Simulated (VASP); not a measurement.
A run of VASP 6.6.1:

The input INCAR:

```
PREC     = Accurate       # precision mode
ENCUT    = 520            # plane-wave cutoff, eV
EDIFF    = 1E-6           # SCF threshold, eV
ISMEAR   = -1             # smearing method
SIGMA    = 0.01           # smearing width, eV
LREAL    = Auto         
LASPH    = True           # aspherical terms in the spheres
NELM     = 120            # most SCF steps
ALGO     = Normal         # electronic algorithm
ISIF     = 2              # what is computed and relaxed
LWAVE    = False          # write WAVECAR
LCHARG   = False          # write CHGCAR
GGA      = PE             # functional
NBANDS   = 99             # bands
NELECT   = 152.0        
GGA_COMPAT= False
```

File KPOINTS:

```
Automatic mesh
0
Gamma
  1 1 1
```

Contents of POSCAR:

```
B18N18O
1.0
    7.4650312800      0.0000000000      0.0000000000
   -3.7325156400      6.4649067300      0.0000000000
    0.0000000000      0.0000000000      6.4954828800
B N O
18 18 1
Direct
    0.1266950639      0.2332961732      0.2299417961
    0.2141655090      0.0981652213      0.7601881325
    0.1302350005      0.5675200205      0.2316003333
    0.2142510460      0.4343354231      0.7572879632
    0.1305799907      0.9045327712      0.2316908578
    0.2121761678      0.7652591455      0.7636628549
    0.4699658865      0.2610255755      0.2736038310
    0.5442200847      0.0990985681      0.7612390166
    0.4692970607      0.5561842034      0.2490212090
    0.5347106496      0.4254794562      0.6784790417
    0.4641656071      0.9037469903      0.2683999069
    0.5441859146      0.7632366879      0.7577082552
    0.7927048534      0.2352417542      0.2433578887
    0.8795980037      0.0989738950      0.7499028309
    0.7930772793      0.5672827394      0.1830347369
    0.8774163921      0.4337695990      0.7372260213
    0.7937268484      0.8991005196      0.2384252301
    0.8772603384      0.7617438589      0.7360967750
    0.1020878693      0.2102560883      0.7522122820
    0.2380217858      0.1240846981      0.2354026680
    0.1002823978      0.5438587356      0.7565686941
    0.2388754358      0.4551535115      0.2319057763
    0.1000737182      0.8746989301      0.7582404713
    0.2405890493      0.7908180603      0.2487471724
    0.4329361988      0.2051359835      0.7591629585
    0.5741931664      0.1284249000      0.2780287522
    0.4328982401      0.5460777931      0.7538612741
    0.5790762385      0.4602711415      0.1415714608
    0.4345232356      0.8763399437      0.7748052136
    0.5736320312      0.7868661084      0.2659151031
    0.7683477891      0.2101403867      0.7481352949
    0.9026614129      0.1218391901      0.2359983127
    0.7698521804      0.5439094711      0.7088333670
    0.9065763338      0.4567454912      0.2142394993
    0.7682202166      0.8765407200      0.7448382344
    0.9070898444      0.7911575857      0.2113862857
    0.4804873986      0.3985752784      0.4590012868
```

Potentials or basis: VASP PAW PBE potentials, release 64 (B, N, O).

Command:

```bash
$ cat potpaw_PBE.64/B/POTCAR potpaw_PBE.64/N/POTCAR potpaw_PBE.64/O/POTCAR > POTCAR
$ mpirun -np 1 vasp_gam > vasp.out
```

Hardware: 1 thread of Intel Xeon 8481C, on a shared host.

**Question.** Estimate the wall time of this run.

**Answer.** Run time: 56 s on 1 thread of Intel Xeon 8481C, on a shared host, peak memory 0.36 GiB. Counts: scf iterations 16, k points 1.
